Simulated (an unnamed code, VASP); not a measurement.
## Rh: VASP beside the unnamed code

The input INCAR:

```
SYSTEM = Rh
PREC = Accurate
ENCUT = 520
EDIFF = 1E-6
ISMEAR = 0
SIGMA = 0.15
LREAL = .FALSE.
LASPH = .TRUE.
NELM = 100
ALGO = Fast
ISIF = 2
LWAVE = .FALSE.
LCHARG = .FALSE.
NBANDS = 38
```

Contents of KPOINTS:

```
regular mesh
0
G
  18 18 6
  0 0 0
```

File POSCAR:

```
Rh
1.0
    2.4623479726      0.0000000000      0.0000000000
   -1.2311739863      2.3013678520      0.0000000000
    0.0000000000      0.0000000000      9.3021638489
Rh
4
Direct
    0.0000000000      0.0000000000      0.0000000000
    0.3333333333      0.6666666667      0.2500000000
    0.0000000000      0.0000000000      0.5000000000
    0.6666666667      0.3333333333      0.7500000000
```

Input for the unnamed code:

```yaml
crystal:
  lattice:
    - [2.4623479726, 0.0, 0.0]
    - [-1.2311739863, 2.301367852, 0.0]
    - [0.0, 0.0, 9.3021638489]
  atoms:
    - { symbol: Rh, position: [0.0, 0.0, 0.0] }
    - { symbol: Rh, position: [0.3333333333, 0.6666666667, 0.25] }
    - { symbol: Rh, position: [0.0, 0.0, 0.5] }
    - { symbol: Rh, position: [0.6666666667, 0.3333333333, 0.75] }
basis:
  ecutwfc: 420
kpoints:
  mp_grid: { grid: [18, 18, 6] }
hamiltonian:
  xc: lda
  pseudopotentials: { kind: paw, paw: { folder: soft_1 } }
scf:
  occupations: { method: gaussian, width: 0.15 }
output:
  forces: true
  stress: true
  eigenvalues: true
```

Change from the starting cell: strain +e along x and -e along y -0.0367, strain +e along z and -e/2 along x and y +0.0733.

Alike in both runs: task single point; functional LDA; k mesh 18 × 18 × 6; occupations gaussian, width 0.15 eV; no spin polarisation.

|  | VASP | unnamed code |
| --- | --- | --- |
| version | VASP 6.6.1 | unnamed code |
| potentials or method | VASP PAW LDA potentials, release 64 (Rh_pv), cutoff 520 eV | scalar-relativistic, plane waves, PAW |
| valence electrons in the cell | 60 | 68 |

|  | VASP | unnamed code | unnamed code less VASP |
| --- | --- | --- | --- |
| gap on the k mesh at the Fermi level (eV) | none | none | - |
| pressure (GPa) | 9.4 | 8.4 | -0.96 |
| traceless stress, the component that is largest in VASP (GPa) | 34.37 | 34.22 | -0.145 |
| rms of the force components (eV/Å) | 0.043 | 0.041 | -0.0011 |

LDA's correlation is that of Perdew and Zunger in VASP and of Perdew and Wang (1992) in the unnamed code. Atom by atom the forces differ by 0.001 eV/Å (rms over components). A gap of «none» marks a metal or a gap that the smearing closes. VASP's potentials hold 60 valence electrons a cell and the unnamed code's 68, so a difference there can come from the potentials and not from the codes.

Cost of the runs:

- unnamed code: 30 s of wall time on 2 threads of an Arm Neoverse N1, started by `dft run input.yaml --threads 2 --pin off --max-ram 4096MiB --backend cpu --events-out ev --progress --plain --runs-dir out`.

Each time is that of a single run on a host shared with other jobs, which can slow it. A run may also have computed things that aren't shown. The unnamed code was a development build. These times show the scale of the cost.
